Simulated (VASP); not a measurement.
# Ba2Br: single point with PBE

Crystal: Ba2Br.

```
Ba Br
1.0
     5.03032    0.00000    0.00000
     0.00000    5.03032    0.00000
     0.00000    0.00000    7.67527
Ba Br
4 2
Direct
  0.00000 0.00000 0.00000
  0.50000 0.50000 0.00000
  0.00000 0.50000 0.27000
  0.50000 0.00000 0.73000
  0.00000 0.50000 0.70000
  0.50000 0.00000 0.30000
```

```yaml
Program: VASP 6.6.1
Task: single point
Functional: PBE
Potentials_or_basis: VASP PAW PBE potentials, release 64 (Ba_sv, Br)
Cutoff: 520 eV
k_mesh: 4 × 4 × 4
Occupations: gaussian, width 0.1 eV
Spin: no spin polarisation
Dipole_correction: no
Further_INCAR_settings: ALGO = Normal; EDIFF = 1e-07; NBANDS = 36
```

- Pressure: 7.2 GPa
- Largest force: 2.224 eV/Å
- Band gap on the k mesh: zero (bands 27 and 28 overlap by 1.68 eV)

Forces in eV/Å, atoms in the order of the input:
```
Ba   0.000  0.000  0.000
Ba   0.000  0.000  0.000
Ba   0.000  0.000  2.224
Ba   0.000  0.000 -2.224
Br   0.000  0.000 -0.051
Br   0.000  0.000  0.051
```

Stress tensor (GPa, compression positive):
```
6.45 0.00 0.00
0.00 6.45 0.00
0.00 0.00 8.77
```

Levels at points of the mesh, in eV from the Fermi level:
```csv
k point,band 23,band 24,band 25,band 26,band 27,band 28,band 29,band 30
"(0.00, 0.00, 0.00)",-5.40,-5.34,-1.72,-1.57,-1.32,-1.09,-0.87,0.39
"(0.50, 0.00, 0.00)",-5.47,-5.47,-0.17,-0.17,0.41,0.41,0.99,0.99
"(0.50, 0.50, 0.00)",-5.25,-5.25,-1.17,-1.17,0.29,0.29,1.37,1.37
"(0.00, 0.00, 0.50)",-5.25,-5.25,-1.53,-1.24,-0.83,-0.42,-0.42,-0.26
"(0.50, 0.00, 0.50)",-5.55,-5.55,0.58,0.58,0.59,0.59,0.66,0.66
"(0.50, 0.50, 0.50)",-5.44,-5.44,-0.69,-0.69,-0.11,-0.11,0.70,0.70
```

It took 72 s on 1 thread of Intel(R) Xeon(R) 6975P-C (Granite Rapids), on a shared host, peak memory 0.35 GiB.

Caveat: the cell stands under pressure; spin-orbit coupling is left out, which moves the levels of the heavy elements; forces of over 1 eV/Å act on the atoms, so gaps and moduli don't describe the material at rest.
